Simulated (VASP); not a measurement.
# Zn3CdTe4 (P3m1) in VASP: a series of runs, part 3 of 3

VASP 6.6.1. Earlier steps stand in the parts before.

## 5. Single point, PBE (28.34 Å³/atom)

This run uses another cell than the first one, of 28.34 Å³/atom.

File INCAR:

```
ALGO = Normal
EDIFF = 1E-7
ENCUT = 520
GGA = PE
ISIF = 2
ISMEAR = 0
LASPH = T
LCHARG = F
LREAL = F
LWAVE = F
NBANDS = 46
NELM = 80
PREC = Accurate
SIGMA = 0.02
```

File KPOINTS:

```
k-points
0
Gamma
  6 6 2
```

File POSCAR:

```
Zn3CdTe4
1.0
    4.2854937316      0.0000000000      0.0000000000
   -2.1427468658      3.7113464393      0.0000000000
    0.0000000000      0.0000000000     14.2570906431
Zn Cd Te
3 1 4
Direct
    0.3333333333      0.6666666667      0.5001372727
    0.6666666667      0.3333333333      0.2576394083
    0.6666666667      0.3333333333      0.7417575562
    0.3333333333      0.6666666667      0.0053816589
    0.3333333333      0.6666666667      0.1983618432
    0.3333333333      0.6666666667      0.6827537361
    0.6666666667      0.3333333333      0.4403415766
    0.6666666667      0.3333333333      0.9236269480
```

Potentials or basis: VASP PAW PBE potentials, release 64 (Zn, Cd, Te).

Command:

```sh
> cat potpaw_PBE.64/Zn/POTCAR potpaw_PBE.64/Cd/POTCAR potpaw_PBE.64/Te/POTCAR > POTCAR
> mpirun -np 1 vasp_std > vasp.out
```

OUTCAR:

```text
EDIFF = 1E-7
   ENCUT = 520
   GGA = PE
   ISIF = 2
   ISMEAR = 0
   LASPH = T
   LREAL = F
   NELM = 80
   PREC = Accurate

 ion  position               nearest neighbor table
   1  0.333  0.667  0.500-   6 2.60   7 2.62   7 2.62   7 2.62
   2  0.667  0.333  0.258-   7 2.60   5 2.61   5 2.61   5 2.61
   3  0.667  0.333  0.742-   8 2.59   6 2.61   6 2.61   6 2.61
   4  0.333  0.667  0.005-   8 2.74   8 2.74   8 2.74   5 2.75
   5  0.333  0.667  0.198-   2 2.61   2 2.61   2 2.61   4 2.75
   6  0.333  0.667  0.683-   1 2.60   3 2.61   3 2.61   3 2.61
   7  0.667  0.333  0.440-   2 2.60   1 2.62   1 2.62   1 2.62
   8  0.667  0.333  0.924-   3 2.59   4 2.74   4 2.74   4 2.74

  LATTYP: Found a hexagonal cell.
 ALAT       =     4.2854937316
 C/A-ratio  =     3.3268256906

  Lattice vectors:

 A1 = (   4.2854937316,   0.0000000000,   0.0000000000)
 A2 = (  -2.1427468658,   3.7113464393,   0.0000000000)
 A3 = (   0.0000000000,   0.0000000000,  14.2570906431)

Analysis of symmetry for initial positions (statically):
=====================================================================
 Subroutine PRICEL returns:
 Original cell was already a primitive cell.

 Routine SETGRP: Setting up the symmetry group for a
 hexagonal supercell.

 Subroutine GETGRP returns: Found  6 space group operations
 (whereof  6 operations were pure point group operations)
 out of a pool of 24 trial point group operations.

The static configuration has the point symmetry C_3v.

Analysis of symmetry for dynamics (positions and initial velocities):
=====================================================================
 Subroutine PRICEL returns:
 Original cell was already a primitive cell.

 Routine SETGRP: Setting up the symmetry group for a
 hexagonal supercell.

 Subroutine GETGRP returns: Found  6 space group operations
 (whereof  6 operations were pure point group operations)
 out of a pool of 24 trial point group operations.

The dynamic configuration has the point symmetry C_3v.

 Subroutine INISYM returns: Found  6 space group operations
 (whereof  6 operations are pure point group operations),
 and found     1 'primitive' translations

----------------------------------------------------------------------------------------

                                     Primitive cell

  volume of cell :     226.7583

  direct lattice vectors                    reciprocal lattice vectors
     4.285493732  0.000000000  0.000000000     0.233345342  0.134721996  0.000000000
    -2.142746866  3.711346439  0.000000000     0.000000000  0.269443992  0.000000000
     0.000000000  0.000000000 14.257090643     0.000000000  0.000000000  0.070140537

  length of vectors
     4.285493732  4.285493732 14.257090643     0.269443992  0.269443992  0.070140537

  position of ions in fractional coordinates (direct lattice)
     0.333333333  0.666666667  0.500137273
     0.666666667  0.333333333  0.257639408
     0.666666667  0.333333333  0.741757556
     0.333333333  0.666666667  0.005381659
     0.333333333  0.666666667  0.198361843
     0.333333333  0.666666667  0.682753736
[... 49 lines left out ...]
  0.000000  0.000000  0.500000      1.000000
  0.166667  0.000000  0.500000      6.000000
  0.333333  0.000000  0.500000      6.000000
  0.500000  0.000000  0.500000      3.000000
  0.166667  0.166667  0.500000      6.000000
  0.333333  0.166667  0.500000     12.000000
  0.333333  0.333333  0.500000      2.000000
   k-points           NKPTS =     14   k-points in BZ     NKDIM =     14   number of bands    NBANDS=     46
   number of dos      NEDOS =    301   number of ions     NIONS =      8
   total plane-waves  NPLWV = 110592
   dimension x,y,z NGX =    32 NGY =   32 NGZ =  108
   dimension x,y,z NGXF=    64 NGYF=   64 NGZF=  216
   ions per type =               3   1   4
   NGX,Y,Z   is equivalent  to a cutoff of  12.41, 12.41, 12.59 a.u.
   NGXF,Y,Z  is equivalent  to a cutoff of  24.83, 24.83, 25.19 a.u.
 SYSTEM =  unknown system
   PREC   = accura    normal or accurate (medium, high low for compatibility)
   ISTART =      0    job   : 0-new  1-cont  2-samecut
   ICHARG =      2    charge: 1-file 2-atom 10-const
   ISPIN  =      1    spin polarized calculation?
   LNONCOLLINEAR =      F non collinear calculations
   LSORBIT =      F    spin-orbit coupling
   LASPH  =      T    aspherical Exc in radial PAW
   ENCUT  =  520.0 eV  38.22 Ry    6.18 a.u.   7.97  7.97 26.51*2*pi/ulx,y,z
   NELM   =     80;   NELMIN=  2; NELMDL= -5     # of ELM steps
   EDIFF  = 0.1E-06   stopping-criterion for ELM
   LREAL  =      F    real-space projection
   EDIFFG = 0.1E-05   stopping-criterion for IOM
   NSW    =      0    number of steps for IOM
   IBRION =     -1    ionic relax: 0-MD 1-quasi-New 2-CG
   NFREE  =      0    steps in history (QN), initial steepest desc. (CG)
   ISIF   =      2    stress and relaxation
   ISYM   =      2    0-nonsym 1-usesym 2-fastsym
   POTIM  = 0.5000    time-step for ionic-motion
   TEBEG  =    0.0;   TEEND  =   0.0 temperature during run
   PSTRESS=    0.0 pullay stress
   NELECT =      72.0000    total number of electrons
   NUPDOWN=      -1.0000    fix difference up-down
   EMIN   =  10.00;   EMAX   =-10.00  energy-range for DOS
   EFERMI =   0.00;   METHOD = LEGACY
   ISMEAR =     0;   SIGMA  =   0.02  broadening in eV -4-tet -1-fermi 0-gaus
   EFERMI_NEDOS =   21; number of points for ismear=-14 and -15
   IALGO  =     38    algorithm
   IMIX   =      4    mixing-type and parameters
     AMIX     =   0.40;   BMIX     =  1.00
     AMIX_MAG =   1.60;   BMIX_MAG =  1.00
  volume/ion in A,a.u.               =      28.34       191.28
  Fermi-wavevector in a.u.,A,eV,Ry     =   1.116858  2.110555 16.971519  1.247371
  Thomas-Fermi vector in A             =   2.253476
   LORBIT       =      0    0 simple, 1 ext, 2 COOP (PROOUT), +10 PAW based schemes
   GGA     = PE    functional components
   LHFCALC =     F    Hartree Fock is set to
   AEXX    =    0.0000 exact exchange contribution
   IVDW    =     0    specifies the selected vdW correction
   LEPSILON=     F    determine dielectric tensor
   LRPA    =     F    only Hartree local field effects (RPA)
 non-spin polarized calculation
 Gauss-broadening in eV      SIGMA  =   0.02
  energy-cutoff  :      520.00
  volume of cell :      226.76
 maximum number of plane-waves:      6130
 NGX is ok and might be reduce to    32

 number of electron      71.9999996 magnetization

 Free energy of the ion-electron system (eV)
  ---------------------------------------------------
  ext. energy  EPLUGINS =         0.00000000
  ---------------------------------------------------
  free energy    TOTEN  =       -19.88956002 eV

  energy without entropy =      -19.88956002  energy(sigma->0) =      -19.88956002

 E-fermi :   3.7876     XC(G=0):  -9.0713

 val. band max:        3.6575474238   @ k =   0.0000   0.0000   0.0000
 cond. band min:       4.7513270814   @ k =   0.0000   0.0000   0.0000
 fundamental gap:      1.0937796576
 Fermi energy:         3.7875722671

 k-point     1 :       0.0000    0.0000    0.0000
  band No.  band energies     occupation
      1      -8.5337      2.00000
      2      -8.2058      2.00000
      3      -7.9797      2.00000
      4      -7.6015      2.00000
      5      -4.9541      2.00000
      6      -4.9541      2.00000
[... 675 lines left out ...]
     45       9.5453      0.00000
     46       9.8586      0.00000

------------------------ aborting loop because EDIFF is reached ----------------------------------------

  FORCE on cell =-STRESS in cart. coord.  units (eV):
  Direction    XX          YY          ZZ          XY          YZ          ZX
  --------------------------------------------------------------------------------------
  -------------------------------------------------------------------------------------
  Total        6.8376261      6.8376261      6.8397844      0.0000000      0.0000000      0.0000000
  in kB       48.3117377     48.3117377     48.3269874      0.0000000      0.0000000      0.0000000
  external PRESSURE =      48.3168209 kB  Pullay stress =       0.0000000 kB

 VOLUME and BASIS-vectors are now :
 -----------------------------------------------------------------------------
  energy-cutoff  :      520.00
  volume of cell :      226.76
      direct lattice vectors                 reciprocal lattice vectors
     4.285493732  0.000000000  0.000000000     0.233345342  0.134721996  0.000000000
    -2.142746866  3.711346439  0.000000000     0.000000000  0.269443992  0.000000000
     0.000000000  0.000000000 14.257090643     0.000000000  0.000000000  0.070140537

 POSITION                                       TOTAL-FORCE (eV/Angst)
 -----------------------------------------------------------------------------------
     -0.00000      2.47423      7.13050        -0.000000      0.000000     -0.001324
      2.14275      1.23712      3.67319         0.000000      0.000000      0.000350
      2.14275      1.23712     10.57530         0.000000     -0.000000     -0.002582
     -0.00000      2.47423      0.07673        -0.000000     -0.000000      0.001011
     -0.00000      2.47423      2.82806         0.000000     -0.000000      0.010784
     -0.00000      2.47423      9.73408        -0.000000     -0.000000      0.000438
      2.14275      1.23712      6.27799        -0.000000      0.000000      0.001386
      2.14275      1.23712     13.16823        -0.000000      0.000000     -0.010063
 -----------------------------------------------------------------------------------
    total drift:                                0.000001     -0.000000     -0.000750

  FREE ENERGIE OF THE ION-ELECTRON SYSTEM (eV)
  ---------------------------------------------------
  free  energy   TOTEN  =       -19.8895600166 eV

  energy  without entropy=      -19.8895600166  energy(sigma->0) =      -19.88956002
```

Wall time 2.5 min (1 thread of Intel Xeon 8481C, shared host); peak memory 0.4 GiB.

Results:

* Free energy: -19.8896 eV
* Pressure: 4.8 GPa
* Largest force: 0.011 eV/Å
* Band gap on the k mesh: 1.09 eV

Forces in eV/Å, atoms in the order of the input:
```
Zn   0.000  0.000 -0.001
Zn   0.000  0.000  0.000
Zn   0.000  0.000 -0.003
Cd   0.000  0.000  0.001
Te   0.000  0.000  0.011
Te   0.000  0.000  0.000
Te   0.000  0.000  0.001
Te   0.000  0.000 -0.010
```

Caveat: the cell stands under pressure; spin-orbit coupling is left out, which moves the levels of the heavy elements. A k mesh can miss the band edges.

## 6. Single point, PBE (29.28 Å³/atom)

This run uses another cell than the first one, of 29.28 Å³/atom.

File INCAR:

```
PREC = Accurate ; ENCUT = 520
EDIFF = 1E-6 ; ISMEAR = 0
SIGMA = 0.02 ; LREAL = F
LASPH = T ; NELM = 60
ALGO = Normal ; ISIF = 2
LWAVE = F ; LCHARG = T
GGA = PE ; LELF = T
LVHAR = T ; NBANDS = 46
```

File KPOINTS:

```
Automatic mesh
0
Gamma
  6 6 2
```

File POSCAR:

```
Zn3CdTe4
1.0
    4.3359434934      0.0000000000      0.0000000000
   -2.1679717467      3.7550372147      0.0000000000
    0.0000000000      0.0000000000     14.3863914393
Zn Cd Te
3 1 4
Direct
    0.3333333333      0.6666666667      0.5001278161
    0.6666666667      0.3333333333      0.2574446533
    0.6666666667      0.3333333333      0.7419974307
    0.3333333333      0.6666666667      0.0046784527
    0.3333333333      0.6666666667      0.1981717938
    0.3333333333      0.6666666667      0.6830070270
    0.6666666667      0.3333333333      0.4404040574
    0.6666666667      0.3333333333      0.9241687689
```

Potentials or basis: VASP PAW PBE potentials, release 64 (Zn, Cd, Te).

Command:

```sh
> cat potpaw_PBE.64/Zn/POTCAR potpaw_PBE.64/Cd/POTCAR potpaw_PBE.64/Te/POTCAR > POTCAR
> mpirun -np 1 vasp_std > vasp.out
```

Wall time 2.4 min (1 thread of Intel Xeon 8481C, shared host); peak memory 0.4 GiB.

It converged, with:

```yaml
Free_energy: -20.0704 eV
Pressure: 3.0 GPa
Largest_force: 0.011 eV/Å
Band_gap_on_the_k_mesh: 0.98 eV
```

Forces on the atoms (eV/Å):
```
Zn   0.000  0.000 -0.002
Zn   0.000  0.000  0.000
Zn   0.000  0.000 -0.004
Cd   0.000  0.000  0.003
Te   0.000  0.000  0.011
Te   0.000  0.000  0.000
Te   0.000  0.000  0.002
Te   0.000  0.000 -0.010
```

Levels at points of the mesh, in eV from the valence-band top:
```
           k point  band 32  band 33  band 34  band 35  band 36  band 37  band 38  band 39  band 40  band 41
(0.00, 0.00, 0.00)    -0.52    -0.52    -0.31     0.00     0.00     0.98     1.37     1.81     2.50     4.12
(0.50, 0.00, 0.00)    -1.88    -1.88    -1.81    -1.59    -0.92     1.85     1.90     2.14     2.64     3.30
(0.00, 0.00, 0.50)    -0.88    -0.40    -0.40    -0.05    -0.05     1.36     1.66     1.92     2.39     4.13
(0.50, 0.00, 0.50)    -2.06    -1.64    -1.61    -1.38    -1.03     1.88     1.95     1.96     2.39     3.83
```

Caveat: spin-orbit coupling is left out, which moves the levels of the heavy elements. A k mesh can miss the band edges.

## 7. The runs side by side

```tsv
task	cell	cutoff (eV)	gap on the mesh (eV)	pressure (GPa)	largest force (eV/Å)
relaxation of shape and atoms at fixed volume	relaxed from a = 4.238, b = 4.238, c = 14.099 Å, angles 90.0, 90.0, 120.0°, 8 atoms, atomic positions A	600	1.21	7.0	0.01
relaxation of shape and atoms at fixed volume	relaxed from a = 4.289, b = 4.289, c = 14.232 Å, angles 90.0, 90.0, 120.0°, 8 atoms, atomic positions B	600	1.09	4.8	0.01
single point	a = 4.234, b = 4.234, c = 14.127 Å, angles 90.0, 90.0, 120.0°, 8 atoms, atomic positions C	520	1.21	7.0	0.01
single point	a = 4.285, b = 4.285, c = 14.257 Å, angles 90.0, 90.0, 120.0°, 8 atoms, atomic positions A	520	1.09	4.8	0.01
single point	a = 4.336, b = 4.336, c = 14.386 Å, angles 90.0, 90.0, 120.0°, 8 atoms, atomic positions B	520	0.98	3.0	0.01
```

Alike in all rows: level PBE; potentials or basis VASP PAW PBE potentials, release 64 (Zn, Cd, Te); no spin polarisation; k mesh 6 × 6 × 2; smearing gaussian 0.02 eV.

Caveats: spin-orbit coupling is left out, which moves the levels of the heavy elements; the cell stands under pressure (at least some runs).

Absolute energies hang on the potentials; compare differences alone.
